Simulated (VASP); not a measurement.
# N in VASP: single point with PBE+D3(BJ)

Aim: the single point of N with PBE+D3(BJ).

All numbers are computed with VASP 6.6.1; they aren't measurements. Logs are shortened: lines on timing, memory, paths and dates and some standing lists are left out, and cuts for length are marked.

## 1. The cell of the first run

The typed cell holds 8 atoms: a = 5.700 Å, b = 5.700 Å, c = 5.700 Å, α = 90.00°, β = 90.00°, γ = 90.00°.

## 2. Single point, PBE+D3(BJ)

INCAR

```
PREC     = Accurate       # precision mode
ENCUT    = 1330           # plane-wave cutoff, eV
EDIFF    = 1E-6           # SCF threshold, eV
ISMEAR   = 0              # smearing method
SIGMA    = 0.02           # smearing width, eV
LREAL    = F              # projectors in reciprocal space
LASPH    = T              # aspherical terms in the spheres
NELM     = 120            # most SCF steps
ALGO     = Normal         # electronic algorithm
ISIF     = 2              # what is computed and relaxed
LWAVE    = F              # write WAVECAR
LCHARG   = F              # write CHGCAR
GGA      = PE             # functional
IVDW     = 12             # dispersion correction
NBANDS   = 30             # bands
GGA_COMPAT= F
```

KPOINTS

```
regular mesh
0
Gamma
  4 4 4
```

POSCAR

```
N
1.0
    5.6998369331      0.0000000000      0.0000000000
    0.0000000000      5.6998369331      0.0000000000
    0.0000000000      0.0000000000      5.6998369331
N
8
Direct
    0.0557805189      0.0557805189      0.0557805189
    0.4442194811      0.9442194811      0.5557805189
    0.5557805189      0.4442194811      0.9442194811
    0.9442194811      0.5557805189      0.4442194811
    0.9442021742      0.9442021742      0.9442021742
    0.5557978258      0.0557978258      0.4442021742
    0.4442021742      0.5557978258      0.0557978258
    0.0557978258      0.4442021742      0.5557978258
```

Potentials or basis: VASP PAW PBE potentials, release 64 (N_h).

The run is started by

```sh
> cat potpaw_PBE.64/N_h/POTCAR > POTCAR
> mpirun -np 1 vasp_std > vasp.out
```

OUTCAR:

```text
PREC = Accurate
   ENCUT = 1330
   EDIFF = 1E-6
   ISMEAR = 0
   LREAL = F
   LASPH = T
   NELM = 120
   ISIF = 2
   GGA = PE
   IVDW = 12
 IVDW          = 12

 ion  position               nearest neighbor table
   1  0.056  0.056  0.056-   5 1.10
   2  0.444  0.944  0.556-   6 1.10
   3  0.556  0.444  0.944-   7 1.10
   4  0.944  0.556  0.444-   8 1.10
   5  0.944  0.944  0.944-   1 1.10
   6  0.556  0.056  0.444-   2 1.10
   7  0.444  0.556  0.056-   3 1.10
   8  0.056  0.444  0.556-   4 1.10

  LATTYP: Found a simple cubic cell.
 ALAT       =     5.6998369331

  Lattice vectors:

 A1 = (   5.6998369331,   0.0000000000,   0.0000000000)
 A2 = (   0.0000000000,   5.6998369331,   0.0000000000)
 A3 = (   0.0000000000,   0.0000000000,   5.6998369331)

Analysis of symmetry for initial positions (statically):
=====================================================================
 Subroutine PRICEL returns:
 Original cell was already a primitive cell.

 Routine SETGRP: Setting up the symmetry group for a
 simple cubic supercell.

 Subroutine GETGRP returns: Found 12 space group operations
 (whereof  3 operations were pure point group operations)
 out of a pool of 48 trial point group operations.

The static configuration has the point symmetry C_3 .
 The point group associated with its full space group is T   .

Analysis of symmetry for dynamics (positions and initial velocities):
=====================================================================
 Subroutine PRICEL returns:
 Original cell was already a primitive cell.

 Routine SETGRP: Setting up the symmetry group for a
 simple cubic supercell.

 Subroutine GETGRP returns: Found 12 space group operations
 (whereof  3 operations were pure point group operations)
 out of a pool of 48 trial point group operations.

The dynamic configuration has the point symmetry C_3 .
 The point group associated with its full space group is T   .

 Subroutine INISYM returns: Found 12 space group operations
 (whereof  3 operations are pure point group operations),
 and found     1 'primitive' translations

----------------------------------------------------------------------------------------

                                     Primitive cell

[... 89 lines left out ...]
   LREAL  =      F    real-space projection
   EDIFFG = 0.1E-04   stopping-criterion for IOM
   NSW    =      0    number of steps for IOM
   IBRION =     -1    ionic relax: 0-MD 1-quasi-New 2-CG
   NFREE  =      0    steps in history (QN), initial steepest desc. (CG)
   ISIF   =      2    stress and relaxation
   ISYM   =      2    0-nonsym 1-usesym 2-fastsym
   POTIM  = 0.5000    time-step for ionic-motion
   TEBEG  =    0.0;   TEEND  =   0.0 temperature during run
   PSTRESS=    0.0 pullay stress
   NELECT =      40.0000    total number of electrons
   NUPDOWN=      -1.0000    fix difference up-down
   EMIN   =  10.00;   EMAX   =-10.00  energy-range for DOS
   EFERMI =   0.00;   METHOD = LEGACY
   ISMEAR =     0;   SIGMA  =   0.02  broadening in eV -4-tet -1-fermi 0-gaus
   EFERMI_NEDOS =   21; number of points for ismear=-14 and -15
   IALGO  =     38    algorithm
   IMIX   =      4    mixing-type and parameters
     AMIX     =   0.40;   BMIX     =  1.00
     AMIX_MAG =   1.60;   BMIX_MAG =  1.00
  volume/ion in A,a.u.               =      23.15       156.20
  Fermi-wavevector in a.u.,A,eV,Ry     =   0.982273  1.856228 13.127732  0.964861
  Thomas-Fermi vector in A             =   2.113344
   LORBIT       =      0    0 simple, 1 ext, 2 COOP (PROOUT), +10 PAW based schemes
   GGA     = PE    functional components
   LHFCALC =     F    Hartree Fock is set to
   AEXX    =    0.0000 exact exchange contribution
   IVDW    =    12    specifies the selected vdW correction
   LEPSILON=     F    determine dielectric tensor
   LRPA    =     F    only Hartree local field effects (RPA)
 non-spin polarized calculation
 Gauss-broadening in eV      SIGMA  =   0.02
  energy-cutoff  :     1330.00
  volume of cell :      185.18
 maximum number of plane-waves:     20480
 NGX is ok and might be reduce to    70

 number of electron      40.0000000 magnetization

 Free energy of the ion-electron system (eV)
  ---------------------------------------------------
  ext. energy  EPLUGINS =         0.00000000
  ---------------------------------------------------
  free energy    TOTEN  =       -67.34708316 eV

  energy without entropy =      -67.34708316  energy(sigma->0) =      -67.34708316

 E-fermi :  -6.2600     XC(G=0):  -6.3594

 val. band max:       -6.3691087296   @ k =   0.5000   0.0000   0.0000
 cond. band min:       1.0705865494   @ k =   0.0000   0.0000   0.0000
 fundamental gap:      7.4396952791
 Fermi energy:        -6.2599840307

 k-point     1 :       0.0000    0.0000    0.0000
  band No.  band energies     occupation
      1     -24.5323      2.00000
      2     -24.4820      2.00000
      3     -24.4820      2.00000
      4     -24.4820      2.00000
      5      -9.9127      2.00000
      6      -9.9127      2.00000
[... 352 lines left out ...]
     29       6.2496      0.00000
     30       6.2496      0.00000

------------------------ aborting loop because EDIFF is reached ----------------------------------------

 Edisp (eV)   -0.42028

 E8    (eV) :    -0.0993

  FORCE on cell =-STRESS in cart. coord.  units (eV):
  Direction    XX          YY          ZZ          XY          YZ          ZX
  --------------------------------------------------------------------------------------
  -------------------------------------------------------------------------------------
  Total      -0.12232    -0.12232    -0.12232    -0.00000     0.00000     0.00000
  in kB      -1.05836    -1.05836    -1.05836    -0.00000     0.00000     0.00000
  external pressure =       -1.06 kB  Pullay stress =        0.00 kB

 VOLUME and BASIS-vectors are now :
 -----------------------------------------------------------------------------
  energy-cutoff  :     1330.00
  volume of cell :      185.18
      direct lattice vectors                 reciprocal lattice vectors
     5.699836933  0.000000000  0.000000000     0.175443616  0.000000000  0.000000000
     0.000000000  5.699836933  0.000000000     0.000000000  0.175443616  0.000000000
     0.000000000  0.000000000  5.699836933     0.000000000  0.000000000  0.175443616

 POSITION                                       TOTAL-FORCE (eV/Angst)
 -----------------------------------------------------------------------------------
      0.31794      0.31794      0.31794         0.029976      0.029976      0.029976
      2.53198      5.38190      3.16786        -0.029976     -0.029976      0.029976
      3.16786      2.53198      5.38190         0.029976     -0.029976     -0.029976
      5.38190      3.16786      2.53198        -0.029976      0.029976     -0.029976
      5.38180      5.38180      5.38180        -0.030000     -0.030000     -0.030000
      3.16796      0.31804      2.53188         0.030000      0.030000     -0.030000
      2.53188      3.16796      0.31804        -0.030000      0.030000      0.030000
      0.31804      2.53188      3.16796         0.030000     -0.030000      0.030000
 -----------------------------------------------------------------------------------
    total drift:                                0.000000      0.000000     -0.000000

  FREE ENERGIE OF THE ION-ELECTRON SYSTEM (eV)
  ---------------------------------------------------
  free  energy   TOTEN  =       -67.7673627741 eV

  energy  without entropy=      -67.7673627741  energy(sigma->0) =      -67.76736277
```

OSZICAR:

```text
N       E                     dE             d eps       ncg     rms          rms(c)
DAV:   1     0.404386474965E+03    0.40439E+03   -0.28841E+04   660   0.235E+03
DAV:   2     0.140351333662E-01   -0.40437E+03   -0.39069E+03   966   0.319E+02
DAV:   3    -0.689663973239E+02   -0.68980E+02   -0.68498E+02   800   0.138E+02
DAV:   4    -0.709249547013E+02   -0.19586E+01   -0.19461E+01   898   0.264E+01
DAV:   5    -0.709504619066E+02   -0.25507E-01   -0.25496E-01   838   0.265E+00    0.131E+01
DAV:   6    -0.680302364719E+02    0.29202E+01   -0.39911E+00   698   0.105E+01    0.678E+00
DAV:   7    -0.673628275870E+02    0.66741E+00   -0.25022E+00   808   0.812E+00    0.167E+00
DAV:   8    -0.673491829058E+02    0.13645E-01   -0.19285E-01   808   0.268E+00    0.317E-01
DAV:   9    -0.673470212235E+02    0.21617E-02   -0.15726E-02   836   0.736E-01    0.109E-01
DAV:  10    -0.673470682424E+02   -0.47019E-04   -0.96776E-04   756   0.222E-01    0.194E-02
DAV:  11    -0.673470839713E+02   -0.15729E-04   -0.32427E-05   842   0.471E-02    0.666E-03
DAV:  12    -0.673470831586E+02    0.81274E-06   -0.18990E-06   624   0.970E-03
   1 F= -.67767363E+02 E0= -.67767363E+02  d E =-.125004E-15
```

It took 2.4 min on 1 thread of Intel Xeon Platinum 8559C (Emerald Rapids), shared host; peak memory 0.74 GiB.

What came out:

```yaml
Free_energy: -67.7674 eV
Pressure: -0.1 GPa
Largest_force: 0.052 eV/Å
Band_gap_on_the_k_mesh: 7.44 eV (least direct gap 7.46 eV)
Dispersion_energy_per_atom: -0.053 eV
```

Forces in eV/Å, atoms in the order of the input:
```
N    0.030  0.030  0.030
N   -0.030 -0.030  0.030
N    0.030 -0.030 -0.030
N   -0.030  0.030 -0.030
N   -0.030 -0.030 -0.030
N    0.030  0.030 -0.030
N   -0.030  0.030  0.030
N    0.030 -0.030  0.030
```

A k mesh can miss the band edges.
